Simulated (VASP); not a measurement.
Here is a VASP 6.6.1 calculation.

INCAR

```
PREC = Accurate
ENCUT = 520
EDIFF = 1E-6
ISMEAR = -1
SIGMA = 0.01
LREAL = F
LASPH = T
NELM = 120
ALGO = Normal
ISIF = 2
LWAVE = F
LCHARG = T
GGA = PE
LELF = T
LVHAR = T
NBANDS = 81
NELECT = 128.0
GGA_COMPAT = F
```

Contents of KPOINTS:

```
regular mesh
0
Gamma
  1 1 1
```

POSCAR

```
Si11N16
1.0
    7.6639217100      0.0000000000      0.0000000000
   -3.8319608600      6.6371509000      0.0000000000
    0.0000000000      0.0000000000      5.8525451500
Si N
11 16
Direct
    0.1972243154      0.8193224897      0.3855517458
    0.4174936686      0.2342758246      0.1205379851
    0.8339139131      0.5930981620      0.1253417071
    0.1931392698      0.4161663704      0.3731745666
    0.5878605448      0.7673069479      0.3661837619
    0.7823195991      0.1747335592      0.1241550439
    0.2093487799      0.8171875375      0.8733279059
    0.5313618439      0.4091742136      0.6171096348
    0.1911421785      0.4174099763      0.8771797344
    0.5924892991      0.7687131236      0.8741783051
    0.7825480966      0.1820296115      0.6236937788
    0.3277696604      0.6744056399      0.3596853926
    0.6723104053      0.3233512440      0.1267863777
    0.9505887496      0.6692267611      0.3698850576
    0.2871021179      0.9759512926      0.1271178574
    0.6747150629      0.7098982788      0.1189470533
    0.3777249338      0.3451672313      0.3675079722
    0.0468759746      0.3140550865      0.1273685176
    0.7202987829      0.0316672023      0.3747055245
    0.3375125878      0.6755296162      0.8890624278
    0.6724679336      0.3120435306      0.6272149818
    0.9733493719      0.6339348108      0.8981774365
    0.2699100350      0.9373014255      0.6300399067
    0.6239976357      0.6753727718      0.6204724452
    0.3696315418      0.3371749466      0.8741292666
    0.0534841164      0.3238397066      0.6231827191
    0.7256906523      0.0334375402      0.8721027979
```

Potentials or basis: VASP PAW PBE potentials, release 64 (Si, N).

Run with:

```bash
$ cat potpaw_PBE.64/Si/POTCAR potpaw_PBE.64/N/POTCAR > POTCAR
$ mpirun -np 1 vasp_gam > vasp.out
```

(1) Predict the largest force.

Answers

(1) 1.169 eV/Å.

Caveat: the k points lie up to 1.07 Å⁻¹ apart; the cell carries a net charge on a neutralising background, which shifts energy and pressure.

Cost: the PBE single point behind this (27 atoms in its input) took 57 s (wall time) on one MPI rank of Intel Xeon Platinum 8259CL (Skylake/Cascade Lake). The host was shared, so the time is rough.
